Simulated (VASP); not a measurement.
# KMgF3 (P4/mmm) in VASP: further runs, part 2 of 2

VASP 6.6.1.

**5. Single point, PBEsol**

This run uses another cell than the first one, of 12.99 Å³/atom.

File INCAR:

```
SYSTEM = KMgF3
  PREC = Accurate
  ENCUT = 520
  EDIFF = 1E-6
  ISMEAR = 0
  SIGMA = 0.02
  LREAL = .False.
  LASPH = .True.
  NELM = 100
  ALGO = Normal
  ISIF = 2
  LWAVE = .False.
  LCHARG = .False.
  GGA = PS
  NBANDS = 24
```

File KPOINTS:

```
Automatic mesh
0
Gamma
  6 6 6
  0 0 0
```

File POSCAR:

```
KMgF3
1.0
    4.0511225845      0.0000000000      0.0000000000
    0.0000000000      4.0511225845      0.0000000000
    0.0000000000      0.0000000000      3.9585025801
K Mg F
1 1 3
Direct
    0.5000000000      0.5000000000      0.5000000000
    0.0000000000      0.0000000000      0.0000000000
    0.0000000000      0.5000000000      0.0000000000
    0.0000000000      0.0000000000      0.5000000000
    0.5000000000      0.0000000000      0.0000000000
```

Potentials or basis: VASP PAW PBE potentials, release 64 (K_sv, Mg, F).

On the command line:

```
> cat potpaw_PBE.64/K_sv/POTCAR potpaw_PBE.64/Mg/POTCAR potpaw_PBE.64/F/POTCAR > POTCAR
> mpirun -np 1 vasp_std > vasp.out
```

OUTCAR:

```text
SYSTEM = KMgF3
   PREC = Accurate
   ENCUT = 520
   EDIFF = 1E-6
   ISMEAR = 0
   LREAL = .False.
   LASPH = .True.
   NELM = 100
   ISIF = 2
   GGA = PS

 ion  position               nearest neighbor table
   1  0.500  0.500  0.500-   3 2.83   5 2.83   3 2.83   5 2.83   5 2.83   5 2.83   3 2.83   3 2.83
                             2 3.48   2 3.48   2 3.48   2 3.48   2 3.48   2 3.48   2 3.48   2 3.48
   2  0.000  0.000  0.000-   4 1.98   4 1.98   5 2.03   3 2.03   3 2.03   5 2.03   1 3.48   1 3.48
                             1 3.48   1 3.48   1 3.48   1 3.48   1 3.48   1 3.48
   3  0.000  0.500  0.000-   2 2.03   2 2.03   1 2.83   1 2.83   1 2.83   1 2.83
   4  0.000  0.000  0.500-   2 1.98   2 1.98
   5  0.500  0.000  0.000-   2 2.03   2 2.03   1 2.83   1 2.83   1 2.83   1 2.83

  LATTYP: Found a simple tetragonal cell.
 ALAT       =     4.0511225845
 C/A-ratio  =     0.9771372003

  Lattice vectors:

 A1 = (   4.0511225845,   0.0000000000,   0.0000000000)
 A2 = (   0.0000000000,   4.0511225845,   0.0000000000)
 A3 = (   0.0000000000,   0.0000000000,   3.9585025801)

Analysis of symmetry for initial positions (statically):
[... 178 lines left out ...]

 E-fermi :  -1.6517     XC(G=0):  -9.8126

 val. band max:       -1.8268259502   @ k =   0.5000   0.5000   0.5000
 cond. band min:       5.1041011830   @ k =   0.0000   0.0000   0.0000
 fundamental gap:      6.9309271332
 Fermi energy:        -1.6517102258

 k-point     1 :       0.0000    0.0000    0.0000
  band No.  band energies     occupation
      1     -27.3608      2.00000
      2     -21.7860      2.00000
      3     -21.1651      2.00000
      4     -21.1084      2.00000
      5     -10.9284      2.00000
      6     -10.9284      2.00000
[... 637 lines left out ...]
     23      12.2000      0.00000
     24      12.8880      0.00000

 [... further k-points ...]

------------------------ aborting loop because EDIFF is reached ----------------------------------------

  FORCE on cell =-STRESS in cart. coord.  units (eV):
  Direction    XX          YY          ZZ          XY          YZ          ZX
  --------------------------------------------------------------------------------------
  -------------------------------------------------------------------------------------
  Total       -1.0230068     -1.0230068     -0.1578335      0.0000000      0.0000000      0.0000000
  in kB      -25.2294282    -25.2294282     -3.8924961      0.0000000      0.0000000      0.0000000
  external PRESSURE =     -18.1171175 kB  Pullay stress =       0.0000000 kB

 VOLUME and BASIS-vectors are now :
 -----------------------------------------------------------------------------
  energy-cutoff  :      520.00
  volume of cell :       64.97
      direct lattice vectors                 reciprocal lattice vectors
     4.051122584  0.000000000  0.000000000     0.246845159  0.000000000  0.000000000
     0.000000000  4.051122584  0.000000000     0.000000000  0.246845159  0.000000000
     0.000000000  0.000000000  3.958502580     0.000000000  0.000000000  0.252620778

 POSITION                                       TOTAL-FORCE (eV/Angst)
 -----------------------------------------------------------------------------------
      2.02556      2.02556      1.97925         0.000000      0.000000      0.000000
      0.00000      0.00000      0.00000         0.000000      0.000000      0.000000
      0.00000      2.02556      0.00000         0.000000      0.000000      0.000000
      0.00000      0.00000      1.97925         0.000000      0.000000      0.000000
      2.02556      0.00000      0.00000         0.000000      0.000000      0.000000
 -----------------------------------------------------------------------------------
    total drift:                                0.000000     -0.000000      0.000000

  FREE ENERGIE OF THE ION-ELECTRON SYSTEM (eV)
  ---------------------------------------------------
  free  energy   TOTEN  =       -25.2495533896 eV

  energy  without entropy=      -25.2495533896  energy(sigma->0) =      -25.24955339
```

OSZICAR:

```text
N       E                     dE             d eps       ncg     rms          rms(c)
DAV:   1     0.215080332599E+03    0.21508E+03   -0.17290E+04  2016   0.128E+03
DAV:   2    -0.157283508744E+02   -0.23081E+03   -0.22274E+03  2504   0.336E+02
DAV:   3    -0.266180483783E+02   -0.10890E+02   -0.10830E+02  2744   0.671E+01
DAV:   4    -0.271246112546E+02   -0.50656E+00   -0.50650E+00  2520   0.858E+00
DAV:   5    -0.271283298922E+02   -0.37186E-02   -0.37186E-02  2600   0.726E-01    0.810E+00
DAV:   6    -0.252810913975E+02    0.18472E+01   -0.58810E+00  2256   0.172E+01    0.397E+00
DAV:   7    -0.252601186604E+02    0.20973E-01   -0.23873E-01  2368   0.269E+00    0.233E+00
DAV:   8    -0.252498606810E+02    0.10258E-01   -0.65723E-02  2368   0.237E+00    0.307E-01
DAV:   9    -0.252493347124E+02    0.52597E-03   -0.12853E-02  2568   0.783E-01    0.138E-01
DAV:  10    -0.252495830742E+02   -0.24836E-03   -0.88951E-04  2336   0.193E-01    0.111E-01
DAV:  11    -0.252495543400E+02    0.28734E-04   -0.97377E-05  2480   0.730E-02    0.512E-02
DAV:  12    -0.252495533546E+02    0.98543E-06   -0.38586E-05  2184   0.454E-02    0.483E-03
DAV:  13    -0.252495533896E+02   -0.35013E-07   -0.20421E-06  2248   0.830E-03
   1 F= -.25249553E+02 E0= -.25249553E+02  d E =-.541403E-37
```

Run time: 72 s. Hardware: 1 thread of Oxide Virtual Turin-like, shared host; peak memory 0.17 GiB.

What came out:

```yaml
Free_energy: -25.2496 eV
Pressure: -1.8 GPa
Band_gap_on_the_k_mesh: 6.93 eV (least direct gap 7.26 eV)
```

Caveat: the PAW data sets were made with another functional, which shifts forces and pressure a little. A k mesh can miss the band edges.

**6. Summary**

```csv
cell,gap on the mesh (eV),pressure (GPa)
"a = 3.931, b = 3.931, c = 4.027 Å, 5 atoms",7.23,1.3
"a = 4.051, b = 4.051, c = 3.959 Å, 5 atoms",6.93,-1.8
"a = 4.051, b = 4.051, c = 3.955 Å, 5 atoms",6.94,-1.8
```

Alike in all rows: task single point; level PBEsol; potentials or basis VASP PAW PBE potentials, release 64 (K_sv, Mg, F); no spin polarisation; k mesh 6 × 6 × 6; cutoff (eV) 520; smearing gaussian 0.02 eV.

Caveats: the PAW data sets were made with another functional, which shifts forces and pressure a little.

Total energies depend on the potentials used, so only differences within one code and one set of settings carry meaning.
